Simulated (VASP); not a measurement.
A run of VASP 6.6.1 is set up as follows.

INCAR

```
SYSTEM = Mg
PREC = Accurate
ENCUT = 520
EDIFF = 1E-7
ISMEAR = -1
SIGMA = 0.05
LREAL = .False.
LASPH = .True.
NELM = 80
ALGO = Normal
ISIF = 2
LWAVE = .False.
LCHARG = .False.
GGA = PE
NBANDS = 10
```

File KPOINTS:

```
Automatic mesh
0
Gamma
  10 10 10
  0 0 0
```

File POSCAR:

```
Mg
1.0
    1.5820047685      0.9133708790      7.6481987406
   -1.5820047685      0.9133708790      7.6481987406
    0.0000000000     -1.8267417580      7.6481987406
Mg
3
Direct
    0.7780644100      0.7780644100      0.7780644100
    0.2219355900      0.2219355900      0.2219355900
    0.0000000000      0.0000000000      0.0000000000
```

Potentials or basis: VASP PAW PBE potentials, release 64 (Mg).

Launch:

```sh
$ cat potpaw_PBE.64/Mg/POTCAR > POTCAR
$ mpirun -np 1 vasp_std > vasp.out
```

(1) What does it give for the band gap on the k mesh?

(2) What does it give for the largest force?

Answers

(1) zero (bands 3 and 4 overlap by 1.72 eV).

(2) 0.019 eV/Å.

Time and hardware: the PBE single point behind this (3 atoms in its input) needed 3.9 min of wall time on one MPI rank of Intel Xeon 8259CL. The host was shared with other jobs.
